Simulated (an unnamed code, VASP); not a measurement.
## Y: VASP beside the unnamed code

```
Y
1.0
     5.46226    0.00000    0.00000
    -2.73113    4.73046    0.00000
     0.00000    0.00000    3.41417
Y
3
Direct
  0.00000 0.00000 0.00000
  0.33333 0.66667 0.50000
  0.66667 0.33333 0.50000
```

Alike in both runs: task single point; functional BLYP; k mesh 7 × 7 × 10; occupations fermi-dirac, width 0.1 eV; no spin polarisation.

|  | VASP | unnamed code |
| --- | --- | --- |
| version | VASP 6.6.1 | unnamed code |
| potentials or method | VASP PAW PBE potentials, release 64 (Y_sv) | plane waves (420 eV) with PAW, scalar-relativistic |
| plane-wave cutoff (eV) | 520 | 420 |
| valence electrons in the cell | 33 | 33 |

The unnamed code gave:

```
pressure (GPa)                                                : 6.0
traceless stress, the component that is largest in VASP (GPa) : -0.42
```

Problem. What did VASP give for the same quantities?

Solution. Pressure (GPa): 5.9; traceless stress, the component that is largest in VASP (GPa): -0.43.

VASP's potentials were made for PBE, not for BLYP.

Cost of the runs:

|  | VASP | unnamed code |
| --- | --- | --- |
| wall time | not given | 1.4 s |
| run on | 1 core | 2 threads |
| processor | AMD EPYC 7571 | Intel Xeon 6975P-C (Granite Rapids) |
| launch command | `mpirun -np 1 vasp_std > vasp.out` | not recorded |

Each run was timed once on a host shared with other jobs, which can slow it. A run may also have computed things that aren't shown. The unnamed code was a development build.
